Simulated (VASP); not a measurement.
Crystal: TmI4.

```
Tm I
1.0
     6.33895    0.00000    0.00000
     0.00000    6.33895    0.00000
     0.00000    0.00000    6.33895
Tm I
1 4
Direct
  0.00000 0.00000 0.00000
  0.25998 0.25998 0.25998
  0.74002 0.74002 0.25998
  0.25998 0.74002 0.74002
  0.74002 0.25998 0.74002
```

The cell was built from a structure type or drawn by symmetry, and may not be a known phase.

```yaml
Program: VASP 6.6.1
Task: relaxation of cell and atoms
Functional: PBE
Potentials_or_basis: VASP PAW PBE potentials, release 64 (Tm_3, I), 4f in core
Cutoff: 500 eV
k_mesh: 6 × 6 × 6
Occupations: gaussian, width 0.1 eV
Spin: no spin polarisation
```

At the start: pressure 0.0 GPa; volume 50.94 Å³/atom.

How do energy, volume and symmetry change on relaxing?

Over 14 steps the energy falls by 3.4 meV/atom and the volume is 55.09 Å³/atom (+8.1 %); space group P-43m (No. 215, to 0.1 Å) before and after.

The path:
```tsv
step	energy change (eV)	largest force (eV/Å)	pressure (GPa)	volume (Å³)
1	0.0000	0.0944	0.04	254.71
2	-0.0017	0.0727	0.08	255.14
3	-0.0050	0.0055	0.21	256.41
4	-0.0035	0.1350	0.48	258.96
5	-0.0057	0.0445	0.31	257.32
6	-0.0064	0.0427	0.30	257.85
7	-0.0084	0.0371	0.26	259.44
8	-0.0116	0.0267	0.19	262.63
9	-0.0157	0.0041	0.07	269.10
10	-0.0158	0.0382	-0.12	282.36
11	-0.0169	0.0167	-0.03	276.00
12	-0.0169	0.0152	-0.03	275.61
13	-0.0169	0.0140	-0.02	275.24
14	-0.0170	0.0066	-0.01	275.44
```

Final structure:
```cif
data_structure
_symmetry_space_group_name_H-M 'P 1'
_symmetry_Int_Tables_number 1
_cell_length_a 6.5065
_cell_length_b 6.5065
_cell_length_c 6.5065
_cell_angle_alpha 90.000
_cell_angle_beta 90.000
_cell_angle_gamma 90.000
_cell_volume 275.44
loop_
_atom_site_label
_atom_site_type_symbol
_atom_site_fract_x
_atom_site_fract_y
_atom_site_fract_z
_atom_site_occupancy
Tm1 Tm 0.00000 0.00000 0.00000 1
I1 I 0.25244 0.25244 0.25244 1
I2 I 0.74755 0.74755 0.25244 1
I3 I 0.25244 0.74755 0.74755 1
I4 I 0.74755 0.25244 0.74755 1
```

Caveat: an odd number of electrons without spin polarisation forces a metal; a magnetic or distorted state may lie lower; the run has no spin polarisation.

Timing: the PBE cell relaxation behind this (5 atoms in its input) took 13 min of wall time on one MPI rank of Intel Xeon Platinum 8375C (Ice Lake). Launch command: `mpirun -np 1 vasp_std > vasp.out`. The host was shared, so the time is rough.
